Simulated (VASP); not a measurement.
Here is a VASP 6.6.1 calculation.

The input INCAR:

```
PREC = Accurate
ENCUT = 600
EDIFF = 1E-6
ISMEAR = 0
SIGMA = 0.02
LREAL = F
LASPH = T
NELM = 120
ALGO = Normal
ISIF = 2
LWAVE = F
LCHARG = F
GGA = PS
NBANDS = 11
GGA_COMPAT = F
```

File KPOINTS:

```
regular mesh
0
Gamma
  9 9 9
```

POSCAR

```
BN
1.0
    0.0288407758      1.8043510368      1.8043510368
    1.8043510368      0.0288407758      1.8043510368
    1.8043510368      1.8043510368      0.0288407758
B N
1 1
Direct
    0.0002206785      0.0002206785      0.0002206785
    0.2497793215      0.2497793215      0.2497793215
```

Potentials or basis: VASP PAW PBE potentials, release 64 (B, N).

Launch:

```console
$ cat potpaw_PBE.64/B/POTCAR potpaw_PBE.64/N/POTCAR > POTCAR
$ mpirun -np 1 vasp_std > vasp.out
```

Task: Estimate the pressure.

Result: 9.4 GPa.

Task: Estimate the largest force.

Result: 0.008 eV/Å.

Task: What does it give for the band gap on the k mesh?

Result: 4.40 eV (least direct gap 8.30 eV).

Stress tensor (GPa, compression positive):
```
 9.38 -7.72 -7.72
-7.72  9.38 -7.72
-7.72 -7.72  9.38
```

Caveat: the cell differs from its parent crystal (strained cell); the cell stands under pressure; the PAW data sets were made with another functional, which shifts forces and pressure a little. A k mesh can miss the band edges.

The PBEsol single point behind this (2 atoms in its input) needed 9.1 s of wall time on one MPI rank of AMD EPYC 7R43 (Zen 3). The host was shared with other jobs.
